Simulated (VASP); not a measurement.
Write the native input for VASP 6.6.1 that does the following.

```
Task                   : single point
Functional             : BLYP
Potentials or basis    : VASP PAW PBE potentials, release 64 (Cl)
Cutoff                 : 520 eV
k mesh                 : 7 × 7 × 4
Occupations            : fermi-dirac, width 0.05 eV
Spin                   : no spin polarisation
Dipole correction      : no
Further INCAR settings : ALGO = Normal; EDIFF = 1e-06; NBANDS = 22
```

The structure of Cl lies in POSCAR:

```
Cl
1.0
    5.5724935053     -2.3033022426      0.0000000000
    5.5724935053      2.3033022426      0.0000000000
    0.0000000000      0.0000000000      8.6049614478
Cl
4
Direct
    0.3943791908      0.6056208092      0.3948562015
    0.1056208092      0.8943791908      0.8948562015
    0.6056208092      0.3943791908      0.6051437985
    0.8943791908      0.1056208092      0.1051437985
```

These files were run (other wordings do the same):

INCAR

```
PREC = Accurate ; ENCUT = 520
EDIFF = 1E-6 ; ISMEAR = -1
SIGMA = 0.05 ; LREAL = F
LASPH = T ; NELM = 80
ALGO = Normal ; ISIF = 2
LWAVE = F ; LCHARG = F
GGA = B5 ; ALDAX = 1.0
AGGAX = 1.0 ; AGGAC = 1.0
ALDAC = 0.0 ; NBANDS = 22
```

KPOINTS

```
regular mesh
0
Gamma
  7 7 4
```

Potentials or basis: VASP PAW PBE potentials, release 64 (Cl).

Command:

```bash
$ cat potpaw_PBE.64/Cl/POTCAR > POTCAR
$ mpirun -np 1 vasp_std > vasp.out
```

Results of the run:

```yaml
Pressure: -0.2 GPa
Largest_force: 0.164 eV/Å
Band_gap_on_the_k_mesh: 2.26 eV
```

Caveat: this functional lacks dispersion, which holds the molecules together, so the pressure and a relaxed volume are unreliable; the PAW data sets were made with another functional, which shifts forces and pressure a little.

It took 3.5 min on 1 thread of Intel(R) Xeon(R) Platinum 8488C (Sapphire Rapids), on a shared host, peak memory 0.45 GiB.
